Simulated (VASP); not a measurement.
CdTe:

```xyz
2
Lattice="0.0000 3.2136 3.2136 3.2136 0.0000 3.2136 3.2136 3.2136 0.0000" Properties=species:S:1:pos:R:3 pbc="T T T"
Cd    0.0000    0.0000    0.0000
Te    1.6068    1.6068    1.6068
```

| Property | Result |
| --- | --- |
| Program | VASP 6.6.1 |
| Task | relaxation of cell and atoms |
| Functional | PBEsol |
| Potentials or basis | VASP PAW PBE potentials, release 64 (Cd, Te) |
| Cutoff | 500 eV |
| k mesh | 6 × 6 × 6 |
| Occupations | fermi-dirac, width 0.03 eV |
| Spin | no spin polarisation |

At the start: pressure 1.5 GPa; volume 33.19 Å³/atom.

Problem. Where does the relaxation end?

Solution. Over 3 steps the energy falls by 5.0 meV/atom and the volume is 34.30 Å³/atom (+3.3 %); space group F-43m (No. 216, to 0.1 Å) before and after.

Step by step:
```tsv
step	energy change (eV)	largest force (eV/Å)	pressure (GPa)	volume (Å³)
1	0.0000	0.0000	1.48	66.38
2	-0.0088	0.0000	-0.45	69.37
3	-0.0099	0.0000	0.00	68.59
```

Final structure:
```xyz
2
Lattice="0.0000 3.2490 3.2490 3.2490 0.0000 3.2490 3.2490 3.2490 0.0000" Properties=species:S:1:pos:R:3 pbc="T T T"
Cd    0.0000    0.0000    0.0000
Te    1.6245    1.6245    1.6245
```

Caveat: the PAW data sets were made with another functional, which shifts forces and pressure a little.

Run time: the PBEsol cell relaxation behind this (2 atoms in its input) took 30 s of wall time on one MPI rank of Intel Xeon Platinum 8488C (Sapphire Rapids). Launch command: `mpirun -np 1 vasp_std > vasp.out`. The host was shared, so the time is rough.
